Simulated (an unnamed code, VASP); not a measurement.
## BaS: VASP beside the unnamed code

The input INCAR:

```
SYSTEM = BaS
  PREC = Accurate
  ENCUT = 520
  EDIFF = 1E-6
  ISMEAR = 0
  SIGMA = 0.01
  LREAL = .FALSE.
  LASPH = .TRUE.
  NELM = 150
  ALGO = Normal
  ISIF = 2
  LWAVE = .FALSE.
  LCHARG = .FALSE.
  MAGMOM = 0 0 0 0 0 0
  LORBIT = 11
  LSORBIT = .TRUE.
  GGA_COMPAT = .FALSE.
  LORBMOM = .TRUE.
  GGA = PE
  NBANDS = 28
```

File KPOINTS:

```
regular mesh
0
G
  8 8 8
  0 0 0
```

POSCAR

```
BaS
1.0
    0.0000000000      3.2117958750      3.2117958750
    3.2117958750      0.0000000000      3.2117958750
    3.2117958750      3.2117958750      0.0000000000
Ba S
1 1
Direct
    0.0000000000      0.0000000000      0.0000000000
    0.5000000000      0.5000000000      0.5000000000
```

Input for the unnamed code:

```yaml
crystal:
  lattice:
    - [0.0, 3.211795875, 3.211795875]
    - [3.211795875, 0.0, 3.211795875]
    - [3.211795875, 3.211795875, 0.0]
  atoms:
    - { symbol: Ba, position: [0.0, 0.0, 0.0] }
    - { symbol: S, position: [0.5, 0.5, 0.5] }
kpoints:
  mp_grid: { grid: [8, 8, 8] }
  band_path:
    path:
      - [0.0, 0.0, 0.0]
      - [0.5, 0.0, 0.5]
      - [0.625, 0.25, 0.625]
      - [0.375, 0.375, 0.75]
      - [0.5, 0.5, 0.5]
      - [0.5, 0.25, 0.75]
      - [0.0, 0.5, 0.5]
    npoints: 1
hamiltonian:
  xc: pbe
scf:
  occupations: { method: fixed }
  n_extra_bands: 8
magnetization:
  noncollinear: true
  spin_orbit: true
output:
  forces: true
  stress: true
  eigenvalues: true
  write_density: true
  write_potential: true
  elf: true
  volumetric_format: npy
```

Alike in both runs: task single point; functional PBE; k mesh 8 × 8 × 8; non-collinear spin, spin-orbit coupling.

```csv
,VASP,unnamed code
version,VASP 6.6.1,unnamed code
potentials or method,"VASP PAW PBE potentials, release 64 (Ba_sv, S)","plane waves, PAW"
plane-wave cutoff (eV),520,420
occupations,"gaussian, width 0.01 eV",fixed
valence electrons in the cell,16,16
```

|  | VASP | unnamed code | unnamed code less VASP |
| --- | --- | --- | --- |
| pressure (GPa) | 0.6 | 0.1 | -0.55 |

How long it took:

|  | VASP | unnamed code |
| --- | --- | --- |
| wall time | not given | 9 s |
| run on | 1 core | 2 threads |
| processor | Intel Xeon 6975P-C (Granite Rapids) | Arm Neoverse V1 |
| launch command | `mpirun -np 1 vasp_ncl > vasp.out` | `dft run input.yaml --threads 2 --pin off --max-ram 2211MiB --backend cpu --events-out ev --progress --plain --runs-dir out` |

Each run was timed once on a shared host, so it is rough. A run may also have computed things that aren't shown. The unnamed code was a development build. These times show the scale of the cost.
